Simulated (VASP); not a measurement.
Write the native input for VASP 6.6.1 that does the following.

| Item | Value |
| --- | --- |
| Task | single point |
| Functional | PBE |
| Potentials or basis | VASP PAW PBE potentials, release 64 (Ba_sv, Au_sv_GW, S) |
| Cutoff | 540 eV |
| k mesh | 4 × 4 × 3 |
| Occupations | fermi-dirac, width 0.1 eV |
| Spin | no spin polarisation |
| Dipole correction | no |
| Further INCAR settings | ALGO = Normal; EDIFF = 1e-06; NBANDS = 44 |

The structure of BaAuS lies in POSCAR:

```
BaAuS
1.0
    3.0160688520      4.6780766857      0.0000000000
    3.0160688520     -4.6780766857      0.0000000000
    0.0000000000      0.0000000000     -5.8884344433
Ba Au S
2 2 2
Direct
    0.3415447504      0.6584552496      0.7500000000
    0.6584552496      0.3415447504      0.2500000000
    0.0000000000      0.0000000000      0.0000000000
    0.0000000000      0.0000000000      0.5000000000
    0.7426258367      0.2573741633      0.7500000000
    0.2573741633      0.7426258367      0.2500000000
```

These files were run (other wordings do the same):

INCAR

```
ALGO = Normal
EDIFF = 1E-6
ENCUT = 540
GGA = PE
GGA_COMPAT = False
ISIF = 2
ISMEAR = -1
LASPH = True
LCHARG = False
LREAL = False
LWAVE = False
NBANDS = 44
NELM = 120
PREC = Accurate
SIGMA = 0.1
```

KPOINTS

```
k-points
0
Gamma
  4 4 3
```

Potentials or basis: VASP PAW PBE potentials, release 64 (Ba_sv, Au_sv_GW, S).

Launch:

```console
$ cat potpaw_PBE.64/Ba_sv/POTCAR potpaw_PBE.64/Au_sv_GW/POTCAR potpaw_PBE.64/S/POTCAR > POTCAR
$ mpirun -np 1 vasp_std > vasp.out
```

Results of the run:

* Pressure: 0.5 GPa
* Largest force: 0.056 eV/Å
* Band gap on the k mesh: zero (bands 35 and 36 overlap by 1.17 eV)

Caveat: spin-orbit coupling is left out, which moves the levels of the heavy elements.

Wall time 110 s on 1 thread of AMD EPYC 7R13 Processor (Zen 3), with other jobs on the host, peak memory 0.31 GiB.
